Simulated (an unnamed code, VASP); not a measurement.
**CsAs3: VASP beside the unnamed code**

Contents of INCAR:

```
PREC     = Accurate       # precision mode
ENCUT    = 600            # plane-wave cutoff, eV
EDIFF    = 1E-6           # SCF threshold, eV
ISMEAR   = 0              # smearing method
SIGMA    = 0.1            # smearing width, eV
LREAL    = F              # projectors in reciprocal space
LASPH    = T              # aspherical terms in the spheres
NELM     = 60             # most SCF steps
ALGO     = Normal         # electronic algorithm
ISIF     = 3              # what is computed and relaxed
LWAVE    = F              # write WAVECAR
LCHARG   = F              # write CHGCAR
GGA      = PE             # functional
IBRION   = 2              # ionic algorithm
NSW      = 90             # ionic steps
EDIFFG   = -0.04          # ionic threshold
```

Contents of KPOINTS:

```
Automatic mesh
0
Gamma
  3 3 4
```

The input POSCAR:

```
CsAs3
1.0
    6.7473582900      0.0000000000      0.0000000000
   -3.3736791400      5.8433836800      0.0000000000
    0.0000000000      0.0000000000      5.4900586100
Cs As
2 6
Direct
    0.6666666700      0.3333333300      0.2500000000
    0.3333333300      0.6666666700      0.7500000000
    0.3349376000      0.1674688000      0.7500000000
    0.8325312000      0.1674688000      0.7500000000
    0.8325312000      0.6650624000      0.7500000000
    0.6650624000      0.8325312000      0.2500000000
    0.1674688000      0.8325312000      0.2500000000
    0.1674688000      0.3349376000      0.2500000000
```

Input for the unnamed code:

```yaml
crystal:
  lattice:
    - [6.74735829, 0.0, 0.0]
    - [-3.37367914, 5.84338368, 0.0]
    - [0.0, 0.0, 5.49005861]
  atoms:
    - { symbol: Cs, position: [0.66666667, 0.33333333, 0.25] }
    - { symbol: Cs, position: [0.33333333, 0.66666667, 0.75] }
    - { symbol: As, position: [0.3349376, 0.1674688, 0.75] }
    - { symbol: As, position: [0.8325312, 0.1674688, 0.75] }
    - { symbol: As, position: [0.8325312, 0.6650624, 0.75] }
    - { symbol: As, position: [0.6650624, 0.8325312, 0.25] }
    - { symbol: As, position: [0.1674688, 0.8325312, 0.25] }
    - { symbol: As, position: [0.1674688, 0.3349376, 0.25] }
basis:
  ecutwfc: 420
kpoints:
  mp_grid: { grid: [3, 3, 4] }
hamiltonian:
  xc: pbe
scf:
  occupations: { method: gaussian, width: 0.1 }
  lower_state_search: "off"
output:
  forces: true
  stress: true
  eigenvalues: true
relax:
  adjacent_minimum: "off"
  f_tol: 0.04
  max_steps: 70
  cell: { stress_tol: 0.4 }
```

Change from the starting cell: species swapped into the SbPd3 type (P6_3/mmc, No. 194).

Alike in both runs: task relaxation of cell and atoms; functional PBE; k mesh 3 × 3 × 4; occupations gaussian, width 0.1 eV; no spin polarisation.

```csv
,VASP,unnamed code
version,VASP 6.6.1,unnamed code
potentials or method,"VASP PAW PBE potentials, release 64 (Cs_sv, As)","scalar-relativistic, plane waves, PAW"
plane-wave cutoff (eV),600,420
valence electrons in the cell,48,108
```

```csv
,VASP,unnamed code,unnamed code less VASP
"gap on the k mesh at the Fermi level, each at its own relaxed structure (eV)",none,none,-
relaxed volume (Å³/atom),32.94,32.28,-0.661
relaxed length of the cell vector where the two differ most in proportion (Å),7.653,7.582,-0.0711
```

A gap of «none» marks a metal or a gap that the smearing closes. VASP's potentials hold 48 valence electrons a cell and the unnamed code's 108, so a difference there can come from the potentials and not from the codes.

Neither program's run includes spin-orbit coupling. Noted on VASP's run: the volume moved by over 15 %.

Run times:

- unnamed code: 161 s of wall time on 1 thread of an Arm Neoverse N1, started by `dft run input.yaml --threads 1 --pin off --max-ram 2560MiB --backend cpu --events-out ev --progress --plain --runs-dir out`.

Each time is that of a single run on a shared host, so it is rough. The unnamed code's time covers its whole relaxation, of 9 steps. The unnamed code was a development build. These times show the scale of the cost.
